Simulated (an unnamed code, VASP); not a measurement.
## Two plane-wave programs on Si

Contents of INCAR:

```
  PREC = Accurate
  ENCUT = 520
  EDIFF = 1E-6
  ISMEAR = -1
  SIGMA = 0.1
  LREAL = False
  LASPH = True
  NELM = 100
  ALGO = Normal
  ISIF = 2
  LWAVE = False
  LCHARG = True
  GGA = RP
  LELF = True
  LVHAR = True
  NBANDS = 11
```

KPOINTS

```
Automatic mesh
0
Gamma
  15 15 10
```

Contents of POSCAR:

```
Si
1.0
   -2.4429876627      2.4440918107      1.3541102315
    2.4440918107     -2.4429876627      1.3541102315
    2.4456186844      2.4456186844     -1.3520879825
Si
2
Direct
    0.9999999129      0.0000000871      0.0000000000
    0.7500000871      0.2499999129      0.5000000000
```

Input for the unnamed code:

```yaml
crystal:
  lattice:
    - [-2.4429876627, 2.4440918107, 1.3541102315]
    - [2.4440918107, -2.4429876627, 1.3541102315]
    - [2.4456186844, 2.4456186844, -1.3520879825]
  atoms:
    - { symbol: Si, position: [0.9999999129, 8.71e-08, 0.0] }
    - { symbol: Si, position: [0.7500000871, 0.2499999129, 0.5] }
hamiltonian:
  xc: rpbe
  pseudopotentials:
    kind: paw
    paw:
      Si: "pseudopotentials/Si.paw"
basis:
  ecutwfc: 420
  fft_grid_basis: typed
kpoints:
  mp_grid: { grid: [15, 15, 10], shift: [0, 0, 0] }
magnetization:
  spin_polarized: false
scf:
  occupations: { method: fermi_dirac, width: 0.1 }
  lower_state_search: "off"
output:
  stress: true
```

Alike in both runs: task single point; functional RPBE; k mesh 15 × 15 × 10; occupations fermi-dirac, width 0.1 eV; no spin polarisation.

|  | VASP | unnamed code |
| --- | --- | --- |
| version | VASP 6.6.1 | unnamed code |
| potentials or method | VASP PAW PBE potentials, release 64 (Si) | plane waves (420 eV) with PAW, scalar-relativistic |
| plane-wave cutoff (eV) | 520 | 420 |
| valence electrons in the cell | 8 | 8 |

The unnamed code gave:

* pressure (GPa): -3.7
* traceless stress, the component that is largest in VASP (GPa): 0.31

Task: Estimate VASP's values.

Result: Pressure (GPa): -4.0; traceless stress, the component that is largest in VASP (GPa): 0.32.

VASP's potentials were made for PBE, not for RPBE. The functional is the same, so the differences come from potentials, cutoffs and numerics.

Cost of the runs:

|  | unnamed code | VASP |
| --- | --- | --- |
| wall time | 7.5 s | not given |
| run on | 2 threads | 1 core |
| processor | Arm Neoverse N1 | Intel Xeon 6975P-C (Granite Rapids) |
| launch command | not recorded | `mpirun -np 1 vasp_std > vasp.out` |

Each time is that of a single run on a shared host, so it is rough. A time includes anything else that the run computed. The unnamed code was a development build. These times show the scale of the cost.
